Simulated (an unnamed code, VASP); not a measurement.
Two plane-wave programs on Si2Ge

```
Si Ge
1.0
     2.81885    0.00000    0.00000
     0.00000    4.88239    0.00000
     0.00000    0.00000   14.16919
Si Ge
8 4
Cartesian
  2.8189 1.6275 0.0000
  1.4094 4.0687 0.0000
  1.4094 0.8137 12.0111
  0.0000 3.2549 12.0111
  1.4094 0.8137 2.1581
  0.0000 3.2549 2.1581
  1.4094 0.8137 7.0846
  0.0000 3.2549 7.0846
  2.8189 1.6275 9.5270
  1.4094 4.0687 9.5270
  2.8189 1.6275 4.6422
  1.4094 4.0687 4.6422
```

Alike in both runs: task single point; functional PBE; k mesh 8 × 4 × 2; occupations gaussian, width 0.2 eV; no spin polarisation.

```csv
,VASP,unnamed code
version,VASP 6.6.1,unnamed code
potentials or method,"VASP PAW PBE potentials, release 64 (Si, Ge_d)","scalar-relativistic, plane waves, PAW"
plane-wave cutoff (eV),520,420
valence electrons in the cell,88,88
```

```csv
,VASP,unnamed code,unnamed code less VASP
gap on the k mesh at the Fermi level (eV),none,none,-
pressure (GPa),0.2,0.2,+0.02
"traceless stress, the component that is largest in VASP (GPa)",1.70,1.70,+0.003
rms of the force components (eV/Å),0.060,0.059,-0.0006
```

Atom by atom the forces differ by 0.001 eV/Å (rms over components). A gap of «none» marks a metal or a gap that the smearing closes. The functional is the same, so the differences come from potentials, cutoffs and numerics.

Time and hardware:

|  | VASP | unnamed code |
| --- | --- | --- |
| wall time | not given | 11 s |
| run on | 1 core | 1 thread |
| processor | Intel Xeon 8259CL | Intel Xeon 6975P-C (Granite Rapids) |
| launch command | `mpirun -np 1 vasp_std > vasp.out` | `dft run input.yaml --threads 1 --pin off --max-ram 2560MiB --backend cpu --events-out ev --progress --plain --runs-dir out` |

Each time is that of a single run on a shared host, so it is rough. A run may also have computed things that aren't shown. The unnamed code was a development build. These times show the scale of the cost.
